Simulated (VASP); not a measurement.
Here is a VASP 6.6.1 calculation.

File INCAR:

```
SYSTEM = GaAs
PREC = Accurate
ENCUT = 500
EDIFF = 1E-6
ISMEAR = -1
SIGMA = 0.1
LREAL = Auto
LASPH = .TRUE.
NELM = 120
ALGO = Normal
ISIF = 2
LWAVE = .FALSE.
LCHARG = .TRUE.
GGA = PE
LVHAR = .TRUE.
NBANDS = 186
GGA_COMPAT = .FALSE.
KPAR = 4
```

The input KPOINTS:

```
regular mesh
0
G
  2 2 3
  0 0 0
```

POSCAR

```
GaAs
1.0
    0.0000000000      8.6252730000      8.6252730000
    8.6252730000      0.0000000000      8.6252730000
    5.7501820000      5.7501820000      0.0000000000
Ga As
18 18
Direct
    0.0076670000     -0.0021740000      0.0019420000
   -0.0013600000     -0.0024640000      0.4947140000
   -0.0029730000      0.3347170000     -0.0026930000
   -0.0024380000      0.3342130000      0.5011310000
   -0.0050420000      0.6714000000     -0.0062250000
   -0.0008090000      0.6682500000      0.4821210000
    0.3379260000     -0.0036290000     -0.0010480000
    0.3277310000      0.0073370000      0.5028330000
    0.3294200000      0.3343010000     -0.0111690000
    0.3292070000      0.3387270000      0.5044180000
    0.3327120000      0.6629310000      0.0007680000
    0.3355030000      0.6652500000      0.5035940000
    0.6627080000     -0.0001060000     -0.0038030000
    0.6590390000     -0.0005710000      0.4986080000
    0.6684540000      0.3321610000     -0.0000560000
    0.6676470000      0.3399550000      0.5046960000
    0.6683280000      0.6732200000     -0.0069160000
    0.6689770000      0.6709890000      0.5106090000
    0.0838140000      0.0860720000      0.1181030000
    0.0805660000      0.0816530000      0.6235890000
    0.0728470000      0.4205710000      0.1230720000
    0.0835060000      0.4138650000      0.6259420000
    0.0826560000      0.7500630000      0.1260770000
    0.0825670000      0.7490510000      0.6222280000
    0.4095600000      0.0838020000      0.1163420000
    0.4162060000      0.0834640000      0.6172070000
    0.4171340000      0.4104780000      0.1249510000
    0.4145180000      0.4099480000      0.6204340000
    0.4195270000      0.7493840000      0.1221830000
    0.4151750000      0.7549490000      0.6229620000
    0.7464450000      0.0824850000      0.1281070000
    0.7490920000      0.0855920000      0.6178470000
    0.7488590000      0.4151660000      0.1217800000
    0.7524680000      0.4181600000      0.6220720000
    0.7524260000      0.7530490000      0.1259280000
    0.7540580000      0.7552350000      0.6262610000
```

Potentials or basis: VASP PAW PBE potentials, release 64 (Ga_d, As).

Run with:

```bash
$ cat potpaw_PBE.64/Ga_d/POTCAR potpaw_PBE.64/As/POTCAR > POTCAR
$ mpirun -np 4 vasp_std > vasp.out
```

**Question.** Estimate the largest force.

**Answer.** 1.719 eV/Å.

**Question.** Predict the pressure.

**Answer.** 0.3 GPa.

Forces on the atoms (eV/Å):
```
Ga   0.054 -0.823 -0.464
Ga   0.103  0.015  0.084
Ga   0.029 -0.087 -0.188
Ga  -0.486  0.169  0.071
Ga  -0.120  0.367  0.236
Ga   0.511  1.091 -0.210
Ga  -0.376 -0.788 -0.433
Ga  -0.718 -0.468 -0.226
Ga   0.444  0.167 -0.295
Ga  -1.236 -0.582 -0.574
Ga  -0.089  0.184  0.149
Ga  -0.184 -0.213 -0.104
Ga   0.211 -0.083  0.347
Ga   0.159  0.183  0.746
Ga  -0.144 -0.171 -0.322
Ga  -0.825 -0.484 -0.538
Ga   0.024  0.599 -0.424
Ga  -0.301 -0.460 -0.216
As   0.084  0.523  0.205
As   0.223 -0.051 -0.021
As  -0.028  0.517  0.431
As   0.216 -0.463  0.137
As  -0.722 -0.504  0.319
As  -0.378 -0.119  0.032
As   0.666  0.906  0.516
As   0.872  0.162  0.018
As   0.116 -0.255  0.045
As   0.888  0.625  1.333
As  -0.042  0.033 -0.363
As  -0.035  0.288  0.004
As  -0.520  0.025  0.273
As   0.169 -0.107 -0.156
As   0.662  0.049  0.341
As   0.763  0.103  0.081
As   0.245 -0.179 -0.633
As  -0.234 -0.169 -0.203
```

Caveat: forces of over 1 eV/Å act on the atoms, so gaps and moduli don't describe the material at rest.

The PBE single point behind this (36 atoms in its input) took 13 min on 4 MPI ranks of Intel Xeon Platinum 8375C (Ice Lake). The host was shared, so the time is rough.
